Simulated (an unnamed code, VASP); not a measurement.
## One calculation of TiSi2, two programs

```
Ti Si
1.0
    -1.50176    1.74571    4.29469
     1.50176   -1.74571    4.29469
     1.50176    1.74571   -4.29469
Ti Si
1 2
Direct
  0.00000 0.00000 0.00000
  0.67008 0.67008 0.00000
  0.32992 0.32992 0.00000
```

Alike in both runs: task single point; functional r2SCAN; k mesh 12 × 12 × 12; occupations fermi-dirac, width 0.05 eV; no spin polarisation.

|  | VASP | unnamed code |
| --- | --- | --- |
| version | VASP 6.6.1 | unnamed code |
| potentials or method | VASP PAW PBE potentials, release 64 (Ti_sv, Si) | unnamed-code PAW |
| plane-wave cutoff (eV) | 520 | 500 |
| valence electrons in the cell | 20 | 20 |

```tsv
	VASP	unnamed code	unnamed code less VASP
gap on the k mesh at the Fermi level (eV)	none	none	-
pressure (GPa)	-9.1	-9.3	-0.26
traceless stress, the component that is largest in VASP (GPa)	1.06	1.05	-0.006
rms of the force components (eV/Å)	0.001	0.007	+0.0054
```

VASP's potentials were made for PBE, not for r2SCAN. Atom by atom the forces differ by 0.005 eV/Å (rms over components). A gap of «none» marks a metal or a gap that the smearing closes.

Run times:

|  | VASP | unnamed code |
| --- | --- | --- |
| wall time | not given | 13 s |
| run on | 1 core | 2 threads |
| processor | Intel Xeon 8259CL | Arm Neoverse V1 |
| launch command | `mpirun -np 1 vasp_std > vasp.out` | `dft run input.yaml --threads 2 --pin off --max-ram 5632MiB --backend cpu --events-out ev --progress --plain --runs-dir out` |

Each time is that of a single run on a host shared with other jobs, which can slow it. A run may also have computed things that aren't shown. The unnamed code was a development build. These times show the scale of the cost.
